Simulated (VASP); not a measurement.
# BiSbS4 (F-43m) in VASP: notebook, part 2 of 2

VASP 6.6.1. The steps go on from the part before.

## 3. Relaxation of cell and atoms, PBE

This run uses another cell than the first one, of 24.85 Å³/atom.

File INCAR:

```
  ALGO = Normal
  EDIFF = 1E-7
  EDIFFG = -0.08
  ENCUT = 500
  GGA = PE
  GGA_COMPAT = False
  IBRION = 2
  ISIF = 3
  ISMEAR = 0
  LASPH = True
  LCHARG = False
  LREAL = False
  LWAVE = False
  NELM = 120
  NELMIN = 4
  NSW = 36
  PREC = Accurate
  SIGMA = 0.15
```

File KPOINTS:

```
k-points
0
Gamma
  3 3 3
```

File POSCAR:

```
BiSbS4
1.0
    0.0000000000      4.2085904200      4.2085904200
    4.2085904200      0.0000000000      4.2085904200
    4.2085904200      4.2085904200      0.0000000000
Sb Bi S
1 1 4
Direct
    0.2500000000      0.2500000000      0.2500000000
    0.5000000000      0.5000000000      0.5000000000
    0.9245220700      0.9245220700      0.9245220700
    0.9245220700      0.9245220700      0.2264337800
    0.9245220700      0.2264337800      0.9245220700
    0.2264337800      0.9245220700      0.9245220700
```

Potentials or basis: VASP PAW PBE potentials, release 64 (Sb, Bi_d, S).

The run is started by

```sh
cat potpaw_PBE.64/Sb/POTCAR potpaw_PBE.64/Bi_d/POTCAR potpaw_PBE.64/S/POTCAR > POTCAR
mpirun -np 1 vasp_std > vasp.out
```

OUTCAR:

```text
EDIFF = 1E-7
   EDIFFG = -0.08
   ENCUT = 500
   GGA = PE
   IBRION = 2
   ISIF = 3
   ISMEAR = 0
   LASPH = True
   LREAL = False
   NELM = 120
   NELMIN = 4
   NSW = 36
   PREC = Accurate

 ion  position               nearest neighbor table
   1  0.250  0.250  0.250-   2 3.64   2 3.64   2 3.64   2 3.64
   2  0.500  0.500  0.500-   1 3.64   1 3.64   1 3.64   1 3.64
   3  0.925  0.925  0.925-   4 1.80   5 1.80   6 1.80
   4  0.925  0.925  0.226-   3 1.80   5 1.80   6 1.80
   5  0.925  0.226  0.925-   3 1.80   4 1.80   6 1.80
   6  0.226  0.925  0.925-   3 1.80   4 1.80   5 1.80

  LATTYP: Found a face centered cubic cell.
 ALAT       =     8.4171808400

  Lattice vectors:

 A1 = (   0.0000000000,   4.2085904200,   4.2085904200)
 A2 = (   4.2085904200,   0.0000000000,   4.2085904200)
 A3 = (   4.2085904200,   4.2085904200,   0.0000000000)

Analysis of symmetry for initial positions (statically):
=====================================================================
 Subroutine PRICEL returns:
 Original cell was already a primitive cell.

 Routine SETGRP: Setting up the symmetry group for a
 face centered cubic supercell.

 Subroutine GETGRP returns: Found 24 space group operations
 (whereof 24 operations were pure point group operations)
 out of a pool of 48 trial point group operations.

The static configuration has the point symmetry T_d .

Analysis of symmetry for dynamics (positions and initial velocities):
=====================================================================
 Subroutine PRICEL returns:
 Original cell was already a primitive cell.

 Routine SETGRP: Setting up the symmetry group for a
 face centered cubic supercell.

 Subroutine GETGRP returns: Found 24 space group operations
 (whereof 24 operations were pure point group operations)
 out of a pool of 48 trial point group operations.

The dynamic configuration has the point symmetry T_d .

 Subroutine INISYM returns: Found 24 space group operations
 (whereof 24 operations are pure point group operations),
 and found     1 'primitive' translations

----------------------------------------------------------------------------------------

                                     Primitive cell

  volume of cell :     149.0871

  direct lattice vectors                    reciprocal lattice vectors
     0.000000000  4.208590420  4.208590420    -0.118804623  0.118804623  0.118804623
     4.208590420  0.000000000  4.208590420     0.118804623 -0.118804623  0.118804623
     4.208590420  4.208590420  0.000000000     0.118804623  0.118804623 -0.118804623

  length of vectors
     5.951845650  5.951845650  5.951845650     0.205775644  0.205775644  0.205775644

  position of ions in fractional coordinates (direct lattice)
     0.250000000  0.250000000  0.250000000
     0.500000000  0.500000000  0.500000000
     0.924522070  0.924522070  0.924522070
     0.924522070  0.924522070  0.226433780
     0.924522070  0.226433780  0.924522070
     0.226433780  0.924522070  0.924522070

  ion indices of the primitive-cell ions
   primitive index   ion index
                 1           1
                 2           2
                 3           3
                 4           4
                 5           5
                 6           6

----------------------------------------------------------------------------------------

 KPOINTS: k-points

Automatic generation of k-mesh.
 Grid dimensions read from file:
 generate k-points for:    3    3    3

 Generating k-lattice:

  Cartesian coordinates                     Fractional coordinates (reciprocal lattice)
    -0.039601541  0.039601541  0.039601541     0.333333333  0.000000000  0.000000000
     0.039601541 -0.039601541  0.039601541     0.000000000  0.333333333  0.000000000
     0.039601541  0.039601541 -0.039601541     0.000000000  0.000000000  0.333333333

  Length of vectors
     0.068591881  0.068591881  0.068591881

  Shift w.r.t. Gamma in fractional coordinates (k-lattice)
     0.000000000  0.000000000  0.000000000

 Subroutine IBZKPT returns following result:
 ===========================================

 Found      4 irreducible k-points:

 Following reciprocal coordinates:
            Coordinates               Weight
  0.000000  0.000000  0.000000      1.000000
  0.333333  0.000000  0.000000      8.000000
  0.333333  0.333333  0.000000      6.000000
 -0.333333  0.333333  0.000000     12.000000
   k-points           NKPTS =      4   k-points in BZ     NKDIM =      4   number of bands    NBANDS=     26
   number of dos      NEDOS =    301   number of ions     NIONS =      6
   total plane-waves  NPLWV = 110592
   dimension x,y,z NGX =    48 NGY =   48 NGZ =   48
   dimension x,y,z NGXF=    96 NGYF=   96 NGZF=   96
   ions per type =               1   1   4
   NGX,Y,Z   is equivalent  to a cutoff of  13.41, 13.41, 13.41 a.u.
   NGXF,Y,Z  is equivalent  to a cutoff of  26.81, 26.81, 26.81 a.u.
 SYSTEM =  unknown system
   PREC   = accura    normal or accurate (medium, high low for compatibility)
   ISTART =      0    job   : 0-new  1-cont  2-samecut
   ICHARG =      2    charge: 1-file 2-atom 10-const
   ISPIN  =      1    spin polarized calculation?
   LNONCOLLINEAR =      F non collinear calculations
   LSORBIT =      F    spin-orbit coupling
   LASPH  =      T    aspherical Exc in radial PAW
   ENCUT  =  500.0 eV  36.75 Ry    6.06 a.u.  10.85 10.85 10.85*2*pi/ulx,y,z
   NELM   =    120;   NELMIN=  4; NELMDL= -5     # of ELM steps
   EDIFF  = 0.1E-06   stopping-criterion for ELM
   LREAL  =      F    real-space projection
   EDIFFG = -.8E-01   stopping-criterion for IOM
   NSW    =     36    number of steps for IOM
   IBRION =      2    ionic relax: 0-MD 1-quasi-New 2-CG
   NFREE  =      1    steps in history (QN), initial steepest desc. (CG)
   ISIF   =      3    stress and relaxation
   ISYM   =      2    0-nonsym 1-usesym 2-fastsym
   POTIM  = 0.5000    time-step for ionic-motion
   TEBEG  =    0.0;   TEEND  =   0.0 temperature during run
   PSTRESS=    0.0 pullay stress
   NELECT =      44.0000    total number of electrons
   NUPDOWN=      -1.0000    fix difference up-down
   EMIN   =  10.00;   EMAX   =-10.00  energy-range for DOS
   EFERMI =   0.00;   METHOD = LEGACY
   ISMEAR =     0;   SIGMA  =   0.15  broadening in eV -4-tet -1-fermi 0-gaus
   EFERMI_NEDOS =   21; number of points for ismear=-14 and -15
   IALGO  =     38    algorithm
   IMIX   =      4    mixing-type and parameters
     AMIX     =   0.40;   BMIX     =  1.00
     AMIX_MAG =   1.60;   BMIX_MAG =  1.00
  volume/ion in A,a.u.               =      24.85       167.68
  Fermi-wavevector in a.u.,A,eV,Ry     =   1.089965  2.059734 16.164032  1.188023
  Thomas-Fermi vector in A             =   2.226179
   LORBIT       =      0    0 simple, 1 ext, 2 COOP (PROOUT), +10 PAW based schemes
   GGA     = PE    functional components
   LHFCALC =     F    Hartree Fock is set to
   AEXX    =    0.0000 exact exchange contribution
   IVDW    =     0    specifies the selected vdW correction
   LEPSILON=     F    determine dielectric tensor
   LRPA    =     F    only Hartree local field effects (RPA)
 conjugate gradient relaxation of ions
 non-spin polarized calculation
 Gauss-broadening in eV      SIGMA  =   0.15
  energy-cutoff  :      500.00
  volume of cell :      149.09
 maximum number of plane-waves:      3796
 NGX is ok and might be reduce to    48

--------------------------------------- Ionic step        1  -------------------------------------------

 number of electron      44.0000001 magnetization

 Free energy of the ion-electron system (eV)
  ---------------------------------------------------
  ext. energy  EPLUGINS =         0.00000000
  ---------------------------------------------------
  free energy    TOTEN  =        -7.79624306 eV

  energy without entropy =       -7.73489165  energy(sigma->0) =       -7.76556736

------------------------ aborting loop because EDIFF is reached ----------------------------------------

  FORCE on cell =-STRESS in cart. coord.  units (eV):
  Direction    XX          YY          ZZ          XY          YZ          ZX
  --------------------------------------------------------------------------------------
  -------------------------------------------------------------------------------------
  Total       29.3212233     29.3212233     29.3212233     -0.0000000      0.0000000      0.0000000
  in kB      315.1031068    315.1031068    315.1031068     -0.0000000      0.0000000      0.0000000
  external PRESSURE =     315.1031068 kB  Pullay stress =       0.0000000 kB
[... 350 lines left out ...]
     25       7.0181      0.00000
     26       7.0291      0.00000

[... ionic steps 4 to 18 ...]

--------------------------------------- Ionic step       19  -------------------------------------------

 number of electron      44.0000002 magnetization

------------------------ aborting loop because EDIFF is reached ----------------------------------------
[... 75 lines left out ...]
--------------------------------------- Ionic step       21  -------------------------------------------

 number of electron      43.9999999 magnetization

 Free energy of the ion-electron system (eV)
  ---------------------------------------------------
  ext. energy  EPLUGINS =         0.00000000
  ---------------------------------------------------
  free energy    TOTEN  =       -20.29817315 eV

  energy without entropy =      -20.23288170  energy(sigma->0) =      -20.26552742

 E-fermi :   8.0589     XC(G=0): -10.9050

 val. band max:        8.0073680408   @ k =   0.3333   0.0000   0.0000
 cond. band min:       8.1937464802   @ k =  -0.3333   0.3333   0.0000
 fundamental gap:      0.1863784394
 Fermi energy:         8.0588542940
[... 147 lines left out ...]
  FREE ENERGIE OF THE ION-ELECTRON SYSTEM (eV)
  ---------------------------------------------------
  free  energy   TOTEN  =       -20.2981731524 eV

  energy  without entropy=      -20.2328816971  energy(sigma->0) =      -20.26552742

 reached required accuracy - stopping structural energy minimisation
```

Run time: 14 min. Hardware: 1 thread of Intel Xeon 8481C, shared host; peak memory 0.35 GiB.

Results:

```
Free energy                           : -20.2982 eV
Relaxed volume                        : 19.54 Å³/atom
Relaxed cell                          : a = 5.494 Å, b = 5.494 Å, c = 5.494 Å, α = 60.00°, β = 60.00°, γ = 60.00°
Space group after relaxing (to 0.1 Å) : F-43m (No. 216)
Energy gained by relaxing             : 2083.7 meV/atom
Ionic steps                           : 21
Pressure after relaxing               : 0.5 GPa
Largest force after relaxing          : 0.019 eV/Å
Band gap on the k mesh                : zero (bands 22 and 23 overlap by 1.20 eV)
```

Forces on the atoms (eV/Å):
```
Sb   0.000  0.000  0.000
Bi   0.000  0.000  0.000
S    0.011  0.011  0.011
S   -0.011 -0.011  0.011
S   -0.011  0.011 -0.011
S    0.011 -0.011 -0.011
```

The path:
```tsv
step	energy change (eV)	largest force (eV/Å)	pressure (GPa)	volume (Å³)
1	0.0000	22.8921	31.51	149.09
2	-4.9671	1.7722	-7.18	281.34
3	-4.9623	1.7546	-7.25	279.92
4	-4.9559	1.7106	-7.41	276.75
5	-7.4156	0.4045	-10.61	206.39
6	-10.1492	0.5953	-8.97	176.19
7	-10.6114	1.5083	-3.65	162.26
8	-10.6538	0.5859	-5.81	166.31
9	-10.6623	0.8254	-5.24	165.12
10	-10.6618	0.8963	-5.07	164.78
11	-11.2850	1.2934	-3.66	148.59
12	-11.9000	2.0481	3.61	121.45
13	-12.2183	1.2286	3.40	117.51
14	-12.3703	0.6013	4.39	113.10
15	-12.3768	0.4407	4.94	111.90
16	-12.4791	0.2618	1.06	117.16
17	-12.4860	0.2050	-0.16	119.11
18	-12.4860	0.2091	-0.07	118.96
19	-12.4903	0.1794	-0.04	118.79
20	-12.4993	0.0978	0.08	118.27
21	-12.5019	0.0193	0.52	117.25
```

Final structure:
```cif
data_structure
_symmetry_space_group_name_H-M 'P 1'
_symmetry_Int_Tables_number 1
_cell_length_a 5.4939
_cell_length_b 5.4939
_cell_length_c 5.4939
_cell_angle_alpha 60.000
_cell_angle_beta 60.000
_cell_angle_gamma 60.000
_cell_volume 117.25
loop_
_atom_site_label
_atom_site_type_symbol
_atom_site_fract_x
_atom_site_fract_y
_atom_site_fract_z
_atom_site_occupancy
Sb1 Sb 0.25000 0.25000 0.25000 1
Bi1 Bi 0.50000 0.50000 0.50000 1
S1 S 0.88033 0.88033 0.88033 1
S2 S 0.88033 0.88033 0.35900 1
S3 S 0.88033 0.35900 0.88033 1
S4 S 0.35900 0.88033 0.88033 1
```

Levels at points of the mesh, in eV from the Fermi level:
```csv
k point,band 19,band 20,band 21,band 22,band 23,band 24,band 25,band 26
"(0.00, 0.00, 0.00)",-2.24,-2.24,0.98,0.98,0.98,1.63,1.63,1.63
```

Caveat: the k points lie up to 0.47 Å⁻¹ apart in the final cell, too coarse for converged energies and pressures of a metal; the volume moved by over 15 % at a fixed basis, so the end points are rough; spin-orbit coupling is left out, which moves the levels of the heavy elements.

The gap in the log of VASP goes by the Fermi energy; the results here count the filled bands.